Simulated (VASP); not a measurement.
Input of a VASP 6.6.1 run:

INCAR

```
SYSTEM = Yb
PREC = Accurate
ENCUT = 520
EDIFF = 1E-6
ISMEAR = -1
SIGMA = 0.05
LREAL = .FALSE.
LASPH = .TRUE.
NELM = 150
ALGO = Normal
ISIF = 2
LWAVE = .FALSE.
LCHARG = .FALSE.
ISPIN = 2
MAGMOM = 1
LORBIT = 11
LMAXMIX = 6
GGA = CA
NBANDS = 22
```

The input KPOINTS:

```
Automatic mesh
0
G
  18 18 18
  0 0 0
```

POSCAR

```
Yb
1.0
    0.0000000000      2.5196983814      2.5196983814
    2.5196983814      0.0000000000      2.5196983814
    2.5196983814      2.5196983814      0.0000000000
Yb
1
Direct
    0.0000000000      0.0000000000      0.0000000000
```

Potentials or basis: VASP PAW PBE potentials, release 64 (Yb).

Command:

```sh
$ cat potpaw_PBE.64/Yb/POTCAR > POTCAR
$ mpirun -np 1 vasp_std > vasp.out
```

(1) Predict the net moment.

(2) Estimate the pressure.

Results:

(1) 0.00 μB per cell.

(2) -5.6 GPa.

Caveat: the cell stands under tension; the PAW data sets were made with another functional, which shifts forces and pressure a little.

Run time: the LDA single point behind this took 32 min of wall time on one MPI rank of Intel Xeon 8259CL. The host was shared, so the time is rough.
